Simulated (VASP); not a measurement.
# Ge (Fd-3m) in VASP: a series of runs

Aim: see how the results for Ge move with the level of theory and the settings. Levels: LDA, PBEsol. Tasks: electric field gradients.

Everything below comes from runs of VASP 6.6.1. Logs are shortened: lines on timing, memory, paths and dates and some standing lists are left out, and cuts for length are marked.

### 1 The cell of the first run

Symmetry: Fd-3m, No. 227, cubic system. The conventional cell has a = 5.657 Å, b = 5.657 Å, c = 5.657 Å, α = 90.00°, β = 90.00°, γ = 90.00°. Ge (site symmetry -43m) has 4 Ge at 2.45 Å within 3.2 Å.

### 2 Electric field gradients, LDA

Contents of INCAR:

```
PREC     = Accurate       # precision mode
ENCUT    = 410            # plane-wave cutoff, eV
EDIFF    = 1E-8           # SCF threshold, eV
ISMEAR   = -1             # smearing method
SIGMA    = 0.05           # smearing width, eV
LREAL    = F              # projectors in reciprocal space
LASPH    = T              # aspherical terms in the spheres
NELM     = 120            # most SCF steps
ALGO     = Normal         # electronic algorithm
ISIF     = 2              # what is computed and relaxed
LWAVE    = F              # write WAVECAR
LCHARG   = F              # write CHGCAR
GGA      = CA             # functional
LEFG     = T            
NBANDS   = 21             # bands
GGA_COMPAT= F
```

Contents of KPOINTS:

```
Automatic mesh
0
Gamma
  14 14 14
```

Contents of POSCAR:

```
Ge
1.0
    0.0000000000      2.8286750000      2.8286750000
    2.8286750000      0.0000000000      2.8286750000
    2.8286750000      2.8286750000      0.0000000000
Ge
2
Direct
    0.0000000000      0.0000000000      0.0000000000
    0.2500000000      0.2500000000      0.2500000000
```

Potentials or basis: VASP PAW LDA potentials, release 64 (Ge_d).

Run with:

```console
cat potpaw_LDA.64/Ge_d/POTCAR > POTCAR
mpirun -np 1 vasp_std > vasp.out
```

OUTCAR:

```text
PREC = Accurate
   ENCUT = 410
   EDIFF = 1E-8
   ISMEAR = -1
   LREAL = F
   LASPH = T
   NELM = 120
   ISIF = 2
   GGA = CA

 ion  position               nearest neighbor table
   1  0.000  0.000  0.000-   2 2.45   2 2.45   2 2.45   2 2.45
   2  0.250  0.250  0.250-   1 2.45   1 2.45   1 2.45   1 2.45

  LATTYP: Found a face centered cubic cell.
 ALAT       =     5.6573500000

  Lattice vectors:

 A1 = (   0.0000000000,   2.8286750000,   2.8286750000)
 A2 = (   2.8286750000,   0.0000000000,   2.8286750000)
 A3 = (   2.8286750000,   2.8286750000,   0.0000000000)

Analysis of symmetry for initial positions (statically):
=====================================================================
 Subroutine PRICEL returns:
 Original cell was already a primitive cell.

 Routine SETGRP: Setting up the symmetry group for a
 face centered cubic supercell.

 Subroutine GETGRP returns: Found 48 space group operations
 (whereof 24 operations were pure point group operations)
 out of a pool of 48 trial point group operations.

The static configuration has the point symmetry T_d .
 The point group associated with its full space group is O_h .

Analysis of symmetry for dynamics (positions and initial velocities):
=====================================================================
 Subroutine PRICEL returns:
 Original cell was already a primitive cell.

 Routine SETGRP: Setting up the symmetry group for a
 face centered cubic supercell.

 Subroutine GETGRP returns: Found 48 space group operations
 (whereof 24 operations were pure point group operations)
 out of a pool of 48 trial point group operations.

The dynamic configuration has the point symmetry T_d .
 The point group associated with its full space group is O_h .

 Subroutine INISYM returns: Found 48 space group operations
 (whereof 24 operations are pure point group operations),
 and found     1 'primitive' translations

----------------------------------------------------------------------------------------

                                     Primitive cell

  volume of cell :      45.2667

  direct lattice vectors                    reciprocal lattice vectors
     0.000000000  2.828675000  2.828675000    -0.176761204  0.176761204  0.176761204
     2.828675000  0.000000000  2.828675000     0.176761204 -0.176761204  0.176761204
     2.828675000  2.828675000  0.000000000     0.176761204  0.176761204 -0.176761204

  length of vectors
     4.000350549  4.000350549  4.000350549     0.306159387  0.306159387  0.306159387

  position of ions in fractional coordinates (direct lattice)
     0.000000000  0.000000000  0.000000000
     0.250000000  0.250000000  0.250000000

  ion indices of the primitive-cell ions
   primitive index   ion index
                 1           1
                 2           2

----------------------------------------------------------------------------------------

 KPOINTS: Automatic mesh

Automatic generation of k-mesh.
 Grid dimensions read from file:
 generate k-points for:   14   14   14

 Generating k-lattice:

  Cartesian coordinates                     Fractional coordinates (reciprocal lattice)
    -0.012625800  0.012625800  0.012625800     0.071428571  0.000000000  0.000000000
     0.012625800 -0.012625800  0.012625800     0.000000000  0.071428571  0.000000000
     0.012625800  0.012625800 -0.012625800     0.000000000  0.000000000  0.071428571

  Length of vectors
     0.021868528  0.021868528  0.021868528

  Shift w.r.t. Gamma in fractional coordinates (k-lattice)
     0.000000000  0.000000000  0.000000000

 Subroutine IBZKPT returns following result:
 ===========================================

 Found    104 irreducible k-points:

 Following reciprocal coordinates:
            Coordinates               Weight
  0.000000  0.000000  0.000000      1.000000
  0.071429  0.000000  0.000000      8.000000
  0.142857  0.000000  0.000000      8.000000
  0.214286  0.000000  0.000000      8.000000
  0.285714  0.000000  0.000000      8.000000
  0.357143  0.000000  0.000000      8.000000
[... 16 lines left out ...]
  0.214286  0.142857  0.000000     24.000000
  0.285714  0.142857  0.000000     24.000000
 [... further k-points ...]
   k-points           NKPTS =    104   k-points in BZ     NKDIM =    104   number of bands    NBANDS=     21
   number of dos      NEDOS =    301   number of ions     NIONS =      2
   total plane-waves  NPLWV =  21952
   dimension x,y,z NGX =    28 NGY =   28 NGZ =   28
   dimension x,y,z NGXF=    56 NGYF=   56 NGZF=   56
   ions per type =               2
   NGX,Y,Z   is equivalent  to a cutoff of  11.64, 11.64, 11.64 a.u.
   NGXF,Y,Z  is equivalent  to a cutoff of  23.27, 23.27, 23.27 a.u.
 SYSTEM =  unknown system
   PREC   = accura    normal or accurate (medium, high low for compatibility)
   ISTART =      0    job   : 0-new  1-cont  2-samecut
   ICHARG =      2    charge: 1-file 2-atom 10-const
   ISPIN  =      1    spin polarized calculation?
   LNONCOLLINEAR =      F non collinear calculations
   LSORBIT =      F    spin-orbit coupling
   LASPH  =      T    aspherical Exc in radial PAW
   ENCUT  =  410.0 eV  30.13 Ry    5.49 a.u.   6.60  6.60  6.60*2*pi/ulx,y,z
   NELM   =    120;   NELMIN=  2; NELMDL= -5     # of ELM steps
   EDIFF  = 0.1E-07   stopping-criterion for ELM
   LREAL  =      F    real-space projection
   EDIFFG = 0.1E-06   stopping-criterion for IOM
   NSW    =      0    number of steps for IOM
   IBRION =     -1    ionic relax: 0-MD 1-quasi-New 2-CG
   NFREE  =      0    steps in history (QN), initial steepest desc. (CG)
   ISIF   =      2    stress and relaxation
   ISYM   =      2    0-nonsym 1-usesym 2-fastsym
   POTIM  = 0.5000    time-step for ionic-motion
   TEBEG  =    0.0;   TEEND  =   0.0 temperature during run
   PSTRESS=    0.0 pullay stress
   NELECT =      28.0000    total number of electrons
   NUPDOWN=      -1.0000    fix difference up-down
   EMIN   =  10.00;   EMAX   =-10.00  energy-range for DOS
   EFERMI =   0.00;   METHOD = LEGACY
   ISMEAR =    -1;   SIGMA  =   0.05  broadening in eV -4-tet -1-fermi 0-gaus
   EFERMI_NEDOS =   21; number of points for ismear=-14 and -15
   IALGO  =     38    algorithm
   IMIX   =      4    mixing-type and parameters
     AMIX     =   0.40;   BMIX     =  1.00
     AMIX_MAG =   1.60;   BMIX_MAG =  1.00
  volume/ion in A,a.u.               =      22.63       152.74
  Fermi-wavevector in a.u.,A,eV,Ry     =   1.394872  2.635926 26.472431  1.945669
  Thomas-Fermi vector in A             =   2.518379
   LORBIT       =      0    0 simple, 1 ext, 2 COOP (PROOUT), +10 PAW based schemes
   GGA     = CA    functional components
   LHFCALC =     F    Hartree Fock is set to
   AEXX    =    0.0000 exact exchange contribution
   IVDW    =     0    specifies the selected vdW correction
   LEPSILON=     F    determine dielectric tensor
   LRPA    =     F    only Hartree local field effects (RPA)
 non-spin polarized calculation
  energy-cutoff  :      410.00
  volume of cell :       45.27
 maximum number of plane-waves:       881
   NGX = 13   NGY = 13   NGZ = 13

 number of electron      27.9999983 magnetization

 Free energy of the ion-electron system (eV)
  ---------------------------------------------------
  ext. energy  EPLUGINS =         0.00000000
  ---------------------------------------------------
  free energy    TOTEN  =       -10.38919967 eV

  energy without entropy =      -10.38866010  energy(sigma->0) =      -10.38892989

 E-fermi :   4.7369     XC(G=0): -10.2898

 val. band max:        4.7240330248   @ k =   0.0000   0.0000   0.0000
 cond. band min:       4.7909079783   @ k =   0.5000   0.0000   0.0000
 fundamental gap:      0.0668749535
 Fermi energy:         4.7368775605

 k-point     1 :       0.0000    0.0000    0.0000
  band No.  band energies     occupation
      1     -20.2111      2.00000
      2     -20.2111      2.00000
      3     -20.2111      2.00000
      4     -20.1748      2.00000
      5     -20.1748      2.00000
      6     -19.9644      2.00000
[... 13 lines left out ...]
     20      14.2752      0.00000
     21      14.2752      0.00000

 k-point     2 :       0.0714    0.0000    0.0000
  band No.  band energies     occupation
      1     -20.2145      2.00000
      2     -20.2145      2.00000
      3     -20.2105      2.00000
      4     -20.1704      2.00000
      5     -20.1704      2.00000
      6     -19.9697      2.00000
[... 13 lines left out ...]
     20      13.7724      0.00000
     21      13.7724      0.00000

 k-point     3 :       0.1429    0.0000    0.0000
  band No.  band energies     occupation
      1     -20.2211      2.00000
      2     -20.2211      2.00000
      3     -20.2079      2.00000
      4     -20.1608      2.00000
      5     -20.1608      2.00000
      6     -19.9784      2.00000
[... 13 lines left out ...]
     20      13.2056      0.00000
     21      13.2056      0.00000

 k-point     4 :       0.2143    0.0000    0.0000
  band No.  band energies     occupation
      1     -20.2271      2.00000
      2     -20.2271      2.00000
      3     -20.2044      2.00000
      4     -20.1507      2.00000
      5     -20.1507      2.00000
      6     -19.9865      2.00000
[... 13 lines left out ...]
     20      12.9909      0.00000
     21      12.9909      0.00000

 k-point     5 :       0.2857    0.0000    0.0000
  band No.  band energies     occupation
      1     -20.2313      2.00000
      2     -20.2313      2.00000
      3     -20.2006      2.00000
      4     -20.1422      2.00000
      5     -20.1422      2.00000
      6     -19.9925      2.00000
[... 13 lines left out ...]
     20      13.2545      0.00000
     21      13.2545      0.00000
[... 382 lines left out ...]
     20      13.0326      0.00000
     21      13.5791      0.00000

 k-point    22 :       0.1429    0.1429    0.0000
  band No.  band energies     occupation
      1     -20.2195      2.00000
      2     -20.2187      2.00000
      3     -20.2187      2.00000
      4     -20.1632      2.00000
      5     -20.1455      2.00000
      6     -20.0055      2.00000
[... 13 lines left out ...]
     20      12.4956      0.00000
     21      14.6221      0.00000

 k-point    23 :       0.2143    0.1429    0.0000
  band No.  band energies     occupation
      1     -20.2278      2.00000
      2     -20.2228      2.00000
      3     -20.2135      2.00000
      4     -20.1555      2.00000
      5     -20.1334      2.00000
      6     -20.0185      2.00000
[... 13 lines left out ...]
     20      13.2748      0.00000
     21      14.5208      0.00000

 k-point    24 :       0.2857    0.1429    0.0000
  band No.  band energies     occupation
      1     -20.2360      2.00000
      2     -20.2277      2.00000
      3     -20.2054      2.00000
      4     -20.1464      2.00000
      5     -20.1227      2.00000
      6     -20.0284      2.00000
[... 13 lines left out ...]
     20      13.9010      0.00000
     21      14.5464      0.00000

 [... further k-points ...]

------------------------ aborting loop because EDIFF is reached ----------------------------------------

  FORCE on cell =-STRESS in cart. coord.  units (eV):
  Direction    XX          YY          ZZ          XY          YZ          ZX
  --------------------------------------------------------------------------------------
  -------------------------------------------------------------------------------------
  Total       -0.4317533     -0.4317533     -0.4317533      0.0000000      0.0000000      0.0000000
  in kB      -15.2815375    -15.2815375    -15.2815375      0.0000000      0.0000000      0.0000000
  external PRESSURE =     -15.2815375 kB  Pullay stress =       0.0000000 kB

 VOLUME and BASIS-vectors are now :
 -----------------------------------------------------------------------------
  energy-cutoff  :      410.00
  volume of cell :       45.27
      direct lattice vectors                 reciprocal lattice vectors
     0.000000000  2.828675000  2.828675000    -0.176761204  0.176761204  0.176761204
     2.828675000  0.000000000  2.828675000     0.176761204 -0.176761204  0.176761204
     2.828675000  2.828675000  0.000000000     0.176761204  0.176761204 -0.176761204

 POSITION                                       TOTAL-FORCE (eV/Angst)
 -----------------------------------------------------------------------------------
      0.00000      0.00000      0.00000        -0.000000     -0.000000     -0.000000
      1.41434      1.41434      1.41434         0.000000      0.000000      0.000000
 -----------------------------------------------------------------------------------
    total drift:                                0.000000      0.000000      0.000000

  FREE ENERGIE OF THE ION-ELECTRON SYSTEM (eV)
  ---------------------------------------------------
  free  energy   TOTEN  =       -10.3891996698 eV

  energy  without entropy=      -10.3886601023  energy(sigma->0) =      -10.38892989

 Electric field gradients (V/A^2)
---------------------------------------------------------------------
 ion       V_xx      V_yy      V_zz      V_xy      V_xz      V_yz
---------------------------------------------------------------------
   1       0.000     0.000     0.000    -0.004    -0.004    -0.004
   2       0.000     0.000     0.000    -0.004    -0.004    -0.004
---------------------------------------------------------------------

 Electric field gradients after diagonalization (V/A^2)
 (convention: |V_zz| > |V_xx| > |V_yy|)
----------------------------------------------------------------------
 ion       V_xx      V_yy      V_zz     asymmetry (V_yy - V_xx)/ V_zz
----------------------------------------------------------------------
   1       0.004     0.004    -0.008       0.000
   2       0.004     0.004    -0.008       0.000
----------------------------------------------------------------------

           NMR quadrupolar parameters

 Cq : quadrupolar parameter    Cq=e*Q*V_zz/h
 eta: asymmetry parameters     (V_yy - V_xx)/ V_zz
 Q  : nuclear electric quadrupole moment in mb (millibarn)
----------------------------------------------------------------------
 ion       Cq(MHz)       eta       Q (mb)
----------------------------------------------------------------------
   1      -0.000       0.000       1.000
   2      -0.000       0.000       1.000
----------------------------------------------------------------------
```

It took 88 s on 1 thread of Intel Xeon 8481C, shared host; peak memory 0.17 GiB.

Results:

| Quantity | Value |
| --- | --- |
| Free energy | -10.3892 eV |
| Pressure | -1.5 GPa |
| Band gap on the k mesh | zero (filled and empty bands touch) |
| Largest electric field gradient by atom | under 0.05 V/Å² on every atom |

Caveat: semilocal functionals underestimate gaps, and a narrow one can read as zero.

(Part 1 of 2 ends here.)

The gap in the log of VASP goes by the Fermi energy; the results here count the filled bands.